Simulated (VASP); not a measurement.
Wanted: the native input for a VASP 6.6.1 run.

* Task: single point
* Functional: PBE
* Potentials or basis: VASP PAW PBE potentials, release 64 (Br)
* Cutoff: 520 eV
* k mesh: 11 × 11 × 11
* Occupations: fermi-dirac, width 0.05 eV
* Spin: no spin polarisation
* Dipole correction: no
* Further INCAR settings: ALGO = Normal; EDIFF = 1e-07; NBANDS = 14

The structure of Br lies in POSCAR:

```
Br
1.0
    0.0000000000      3.4898314424      3.4898314424
    3.4898314424      0.0000000000      3.4898314424
    3.4898314424      3.4898314424      0.0000000000
Br
2
Direct
    0.0000000000      0.0000000000      0.0000000000
    0.2500000000      0.2500000000      0.2500000000
```

The input as run:

INCAR

```
SYSTEM = Br
PREC = Accurate
ENCUT = 520
EDIFF = 1E-7
ISMEAR = -1
SIGMA = 0.05
LREAL = .FALSE.
LASPH = .TRUE.
NELM = 60
ALGO = Normal
ISIF = 2
LWAVE = .FALSE.
LCHARG = .TRUE.
GGA = PE
LELF = .TRUE.
LVHAR = .TRUE.
NBANDS = 14
```

KPOINTS

```
regular mesh
0
G
  11 11 11
  0 0 0
```

Potentials or basis: VASP PAW PBE potentials, release 64 (Br).

Command:

```bash
$ cat potpaw_PBE.64/Br/POTCAR > POTCAR
$ mpirun -np 1 vasp_std > vasp.out
```

Results of the run:

| Item | Value |
| --- | --- |
| Pressure | 0.2 GPa |
| Band gap on the k mesh | zero (bands 7 and 8 overlap by 1.20 eV) |

It took 48 s on 1 thread of Intel(R) Xeon(R) Platinum 8488C (Sapphire Rapids), on a shared host, peak memory 0.25 GiB.
